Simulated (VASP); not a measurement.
# CsBe3Au (Fm-3m) in VASP: single point with PBEsol

Aim: the single point of CsBe3Au with PBEsol.

Everything below comes from runs of VASP 6.6.1. Logs are shortened: lines on timing, memory, paths and dates and some standing lists are left out, and cuts for length are marked.

## (1) The cell of the first run

It takes space group Fm-3m (No. 225, cubic). The conventional cell has a = 8.937 Å, b = 8.937 Å, c = 8.937 Å, α = 90.00°, β = 90.00°, γ = 90.00°. Cs (site symmetry -43m) has 12 Be at 3.16 Å and 8 Au at 3.87 Å within 4.2 Å. Au (site symmetry m-3m) has 6 Be at 2.32 Å within 3.1 Å. Within 2.8 Å of Au (site symmetry m-3m) lie 6 Be at 2.14 Å. Within 2.8 Å of Be (site symmetry 4mm) lie 2 Au at 2.14 to 2.32 Å.

## (2) Single point, PBEsol

File INCAR:

```
SYSTEM = CsBe3Au
ALGO     = Normal         ! electronic algorithm
EDIFF    = 1E-6           ! SCF threshold, eV
ENCUT    = 600            ! plane-wave cutoff, eV
GGA      = PS             ! functional
GGA_COMPAT= .False.      
ISIF     = 2              ! what is computed and relaxed
ISMEAR   = 1              ! smearing method
LASPH    = .True.         ! aspherical terms in the spheres
LCHARG   = .False.        ! write CHGCAR
LREAL    = .False.        ! projectors in reciprocal space
LWAVE    = .False.        ! write WAVECAR
NBANDS   = 37             ! bands
NELM     = 120            ! most SCF steps
PREC     = Accurate       ! precision mode
SIGMA    = 0.0224         ! smearing width, eV
```

File KPOINTS:

```
k-points
0
Gamma
  4 4 4
  0 0 0
```

File POSCAR:

```
CsBe3Au
1.0
    0.0000000000      4.4685920000      4.4685920000
    4.4685920000      0.0000000000      4.4685920000
    4.4685920000      4.4685920000      0.0000000000
Cs Au Be
2 2 6
Direct
    0.2500000000      0.2500000000      0.2500000000
    0.7500000000      0.7500000000      0.7500000000
    0.5000000000      0.5000000000      0.5000000000
    0.0000000000      0.0000000000      0.0000000000
    0.7600000000      0.2400000000      0.2400000000
    0.2400000000      0.7600000000      0.2400000000
    0.2400000000      0.7600000000      0.7600000000
    0.7600000000      0.2400000000      0.7600000000
    0.2400000000      0.2400000000      0.7600000000
    0.7600000000      0.7600000000      0.2400000000
```

Potentials or basis: VASP PAW PBE potentials, release 64 (Cs_sv, Au, Be).

The run is started by

```sh
$ cat potpaw_PBE.64/Cs_sv/POTCAR potpaw_PBE.64/Au/POTCAR potpaw_PBE.64/Be/POTCAR > POTCAR
$ mpirun -np 1 vasp_std > vasp.out
```

OUTCAR:

```text
SYSTEM = CsBe3Au
   EDIFF = 1E-6
   ENCUT = 600
   GGA = PS
   ISIF = 2
   ISMEAR = 1
   LASPH = .True.
   LREAL = .False.
   NELM = 120
   PREC = Accurate

 ion  position               nearest neighbor table
   1  0.250  0.250  0.250-
   2  0.750  0.750  0.750-
   3  0.500  0.500  0.500-   5 2.32   6 2.32   7 2.32   8 2.32   9 2.32  10 2.32
   4  0.000  0.000  0.000-   5 2.14   6 2.14   7 2.14   8 2.14   9 2.14  10 2.14
   5  0.760  0.240  0.240-   4 2.14   3 2.32
   6  0.240  0.760  0.240-   4 2.14   3 2.32
   7  0.240  0.760  0.760-   4 2.14   3 2.32
   8  0.760  0.240  0.760-   4 2.14   3 2.32
   9  0.240  0.240  0.760-   4 2.14   3 2.32
  10  0.760  0.760  0.240-   4 2.14   3 2.32

  LATTYP: Found a face centered cubic cell.
 ALAT       =     8.9371840000

  Lattice vectors:

 A1 = (   0.0000000000,   4.4685920000,   4.4685920000)
 A2 = (   4.4685920000,   0.0000000000,   4.4685920000)
 A3 = (   4.4685920000,   4.4685920000,   0.0000000000)

Analysis of symmetry for initial positions (statically):
=====================================================================
 Subroutine PRICEL returns:
 Original cell was already a primitive cell.

 Routine SETGRP: Setting up the symmetry group for a
 face centered cubic supercell.

 Subroutine GETGRP returns: Found 48 space group operations
 (whereof 48 operations were pure point group operations)
 out of a pool of 48 trial point group operations.

The static configuration has the point symmetry O_h .

Analysis of symmetry for dynamics (positions and initial velocities):
=====================================================================
 Subroutine PRICEL returns:
 Original cell was already a primitive cell.

 Routine SETGRP: Setting up the symmetry group for a
 face centered cubic supercell.

 Subroutine GETGRP returns: Found 48 space group operations
 (whereof 48 operations were pure point group operations)
 out of a pool of 48 trial point group operations.

The dynamic configuration has the point symmetry O_h .

 Subroutine INISYM returns: Found 48 space group operations
 (whereof 48 operations are pure point group operations),
 and found     1 'primitive' translations

----------------------------------------------------------------------------------------

                                     Primitive cell

  volume of cell :     178.4605

  direct lattice vectors                    reciprocal lattice vectors
     0.000000000  4.468592000  4.468592000    -0.111892068  0.111892068  0.111892068
     4.468592000  0.000000000  4.468592000     0.111892068 -0.111892068  0.111892068
     4.468592000  4.468592000  0.000000000     0.111892068  0.111892068 -0.111892068

  length of vectors
     6.319543411  6.319543411  6.319543411     0.193802747  0.193802747  0.193802747

  position of ions in fractional coordinates (direct lattice)
     0.250000000  0.250000000  0.250000000
     0.750000000  0.750000000  0.750000000
     0.500000000  0.500000000  0.500000000
     0.000000000  0.000000000  0.000000000
     0.760000000  0.240000000  0.240000000
     0.240000000  0.760000000  0.240000000
     0.240000000  0.760000000  0.760000000
     0.760000000  0.240000000  0.760000000
     0.240000000  0.240000000  0.760000000
     0.760000000  0.760000000  0.240000000

  ion indices of the primitive-cell ions
   primitive index   ion index
                 1           1
                 2           2
                 3           3
                 4           4
                 5           5
                 6           6
                 7           7
                 8           8
                 9           9
                10          10

----------------------------------------------------------------------------------------

 KPOINTS: k-points

Automatic generation of k-mesh.
 Grid dimensions read from file:
 generate k-points for:    4    4    4

 Generating k-lattice:

  Cartesian coordinates                     Fractional coordinates (reciprocal lattice)
    -0.027973017  0.027973017  0.027973017     0.250000000  0.000000000  0.000000000
     0.027973017 -0.027973017  0.027973017     0.000000000  0.250000000  0.000000000
     0.027973017  0.027973017 -0.027973017     0.000000000  0.000000000  0.250000000

  Length of vectors
     0.048450687  0.048450687  0.048450687

  Shift w.r.t. Gamma in fractional coordinates (k-lattice)
     0.000000000  0.000000000  0.000000000

 Subroutine IBZKPT returns following result:
 ===========================================

 Found      8 irreducible k-points:

 Following reciprocal coordinates:
            Coordinates               Weight
  0.000000  0.000000  0.000000      1.000000
  0.250000  0.000000  0.000000      8.000000
  0.500000  0.000000  0.000000      4.000000
  0.250000  0.250000  0.000000      6.000000
  0.500000  0.250000  0.000000     24.000000
 -0.250000  0.250000  0.000000     12.000000
  0.500000  0.500000  0.000000      3.000000
 -0.250000  0.500000  0.250000      6.000000
   k-points           NKPTS =      8   k-points in BZ     NKDIM =      8   number of bands    NBANDS=     37
   number of dos      NEDOS =    301   number of ions     NIONS =     10
   total plane-waves  NPLWV = 125000
   dimension x,y,z NGX =    50 NGY =   50 NGZ =   50
   dimension x,y,z NGXF=   100 NGYF=  100 NGZF=  100
   ions per type =               2   2   6
   NGX,Y,Z   is equivalent  to a cutoff of  13.15, 13.15, 13.15 a.u.
   NGXF,Y,Z  is equivalent  to a cutoff of  26.31, 26.31, 26.31 a.u.
 SYSTEM =  CsBe3Au
   PREC   = accura    normal or accurate (medium, high low for compatibility)
   ISTART =      0    job   : 0-new  1-cont  2-samecut
   ICHARG =      2    charge: 1-file 2-atom 10-const
   ISPIN  =      1    spin polarized calculation?
   LNONCOLLINEAR =      F non collinear calculations
   LSORBIT =      F    spin-orbit coupling
   LASPH  =      T    aspherical Exc in radial PAW
   ENCUT  =  600.0 eV  44.10 Ry    6.64 a.u.  12.62 12.62 12.62*2*pi/ulx,y,z
   NELM   =    120;   NELMIN=  2; NELMDL= -5     # of ELM steps
   EDIFF  = 0.1E-05   stopping-criterion for ELM
   LREAL  =      F    real-space projection
   EDIFFG = 0.1E-04   stopping-criterion for IOM
   NSW    =      0    number of steps for IOM
   IBRION =     -1    ionic relax: 0-MD 1-quasi-New 2-CG
   NFREE  =      0    steps in history (QN), initial steepest desc. (CG)
   ISIF   =      2    stress and relaxation
   ISYM   =      2    0-nonsym 1-usesym 2-fastsym
   POTIM  = 0.5000    time-step for ionic-motion
   TEBEG  =    0.0;   TEEND  =   0.0 temperature during run
   PSTRESS=    0.0 pullay stress
   NELECT =      52.0000    total number of electrons
   NUPDOWN=      -1.0000    fix difference up-down
   EMIN   =  10.00;   EMAX   =-10.00  energy-range for DOS
   EFERMI =   0.00;   METHOD = LEGACY
   ISMEAR =     1;   SIGMA  =   0.02  broadening in eV -4-tet -1-fermi 0-gaus
   EFERMI_NEDOS =   21; number of points for ismear=-14 and -15
   IALGO  =     38    algorithm
   IMIX   =      4    mixing-type and parameters
     AMIX     =   0.40;   BMIX     =  1.00
     AMIX_MAG =   1.60;   BMIX_MAG =  1.00
  volume/ion in A,a.u.               =      17.85       120.43
  Fermi-wavevector in a.u.,A,eV,Ry     =   1.085330  2.050977 16.026871  1.177942
  Thomas-Fermi vector in A             =   2.221441
   LORBIT       =      0    0 simple, 1 ext, 2 COOP (PROOUT), +10 PAW based schemes
   GGA     = PS    functional components
   LHFCALC =     F    Hartree Fock is set to
   AEXX    =    0.0000 exact exchange contribution
   IVDW    =     0    specifies the selected vdW correction
   LEPSILON=     F    determine dielectric tensor
   LRPA    =     F    only Hartree local field effects (RPA)
 non-spin polarized calculation
 Methfessel and Paxton  Order N= 1 SIGMA  =   0.02
  energy-cutoff  :      600.00
  volume of cell :      178.46
 maximum number of plane-waves:      5982
   NGX = 25   NGY = 25   NGZ = 25

 number of electron      52.0000003 magnetization

 Free energy of the ion-electron system (eV)
  ---------------------------------------------------
  ext. energy  EPLUGINS =         0.00000000
  ---------------------------------------------------
  free energy    TOTEN  =       -28.20567940 eV

  energy without entropy =      -28.20574027  energy(sigma->0) =      -28.20569969

 E-fermi :   4.9001     XC(G=0): -10.0187

 val. band max:        4.8812662108   @ k =   0.5000   0.5000   0.0000
 cond. band min:       5.0487110631   @ k =   0.5000   0.5000   0.0000
 fundamental gap:      0.1674448523
 Fermi energy:         4.9001243724

 k-point     1 :       0.0000    0.0000    0.0000
  band No.  band energies     occupation
      1     -17.0080      2.00000
      2     -16.8803      2.00000
      3      -4.6321      2.00000
      4      -4.6321      2.00000
      5      -4.6321      2.00000
      6      -3.9945      2.00000
[... 29 lines left out ...]
     36      10.5947      0.00000
     37      10.5969      0.00000

 k-point     2 :       0.2500    0.0000    0.0000
  band No.  band energies     occupation
      1     -16.9887      2.00000
      2     -16.8988      2.00000
      3      -4.5764      2.00000
      4      -4.5485      2.00000
      5      -4.5485      2.00000
      6      -4.3991      2.00000
[... 29 lines left out ...]
     36      10.2029      0.00000
     37      10.5902      0.00000
[... 198 lines left out ...]
     36       8.9343      0.00000
     37       9.1487      0.00000

 k-point     8 :      -0.2500    0.5000    0.2500
  band No.  band energies     occupation
      1     -16.9427      2.00000
      2     -16.9427      2.00000
      3      -5.0357      2.00000
      4      -4.9239      2.00000
      5      -4.3377      2.00000
      6      -4.3377      2.00000
[... 29 lines left out ...]
     36       8.4946      0.00000
     37       8.5182      0.00000

------------------------ aborting loop because EDIFF is reached ----------------------------------------

  FORCE on cell =-STRESS in cart. coord.  units (eV):
  Direction    XX          YY          ZZ          XY          YZ          ZX
  --------------------------------------------------------------------------------------
  -------------------------------------------------------------------------------------
  Total        8.9042948      8.9042948      8.9042948     -0.0000000     -0.0000000     -0.0000000
  in kB       79.9407110     79.9407110     79.9407110     -0.0000000     -0.0000000     -0.0000000
  external PRESSURE =      79.9407110 kB  Pullay stress =       0.0000000 kB

 VOLUME and BASIS-vectors are now :
 -----------------------------------------------------------------------------
  energy-cutoff  :      600.00
  volume of cell :      178.46
      direct lattice vectors                 reciprocal lattice vectors
     0.000000000  4.468592000  4.468592000    -0.111892068  0.111892068  0.111892068
     4.468592000  0.000000000  4.468592000     0.111892068 -0.111892068  0.111892068
     4.468592000  4.468592000  0.000000000     0.111892068  0.111892068 -0.111892068

 POSITION                                       TOTAL-FORCE (eV/Angst)
 -----------------------------------------------------------------------------------
      2.23430      2.23430      2.23430         0.000000     -0.000000     -0.000000
      6.70289      6.70289      6.70289         0.000000     -0.000000      0.000000
      4.46859      4.46859      4.46859         0.000000     -0.000000     -0.000000
      0.00000      0.00000      0.00000         0.000000     -0.000000      0.000000
      2.14492      4.46859      4.46859         1.376576     -0.000000      0.000000
      4.46859      2.14492      4.46859         0.000000      1.376576      0.000000
      6.79226      4.46859      4.46859        -1.376576     -0.000000      0.000000
      4.46859      6.79226      4.46859         0.000000     -1.376576      0.000000
      4.46859      4.46859      2.14492         0.000000     -0.000000      1.376576
      4.46859      4.46859      6.79226         0.000000     -0.000000     -1.376576
 -----------------------------------------------------------------------------------
    total drift:                               -0.000000     -0.000000     -0.000000

  FREE ENERGIE OF THE ION-ELECTRON SYSTEM (eV)
  ---------------------------------------------------
  free  energy   TOTEN  =       -28.2056793954 eV

  energy  without entropy=      -28.2057402734  energy(sigma->0) =      -28.20569969
```

It took 93 s on 1 thread of Intel Xeon (Emerald Rapids), shared host; peak memory 0.37 GiB.

What came out:

```
Free energy   : -28.2057 eV
Pressure      : 8.0 GPa
Largest force : 1.377 eV/Å
```

Forces in eV/Å, atoms in the order of the input:
```
Cs   0.000  0.000  0.000
Cs   0.000  0.000  0.000
Au   0.000  0.000  0.000
Au   0.000  0.000  0.000
Be   1.377  0.000  0.000
Be   0.000  1.377  0.000
Be  -1.377  0.000  0.000
Be   0.000 -1.377  0.000
Be   0.000  0.000  1.377
Be   0.000  0.000 -1.377
```

Caveat: the cell stands under pressure; the PAW data sets were made with another functional, which shifts forces and pressure a little; spin-orbit coupling is left out, which moves the levels of the heavy elements.
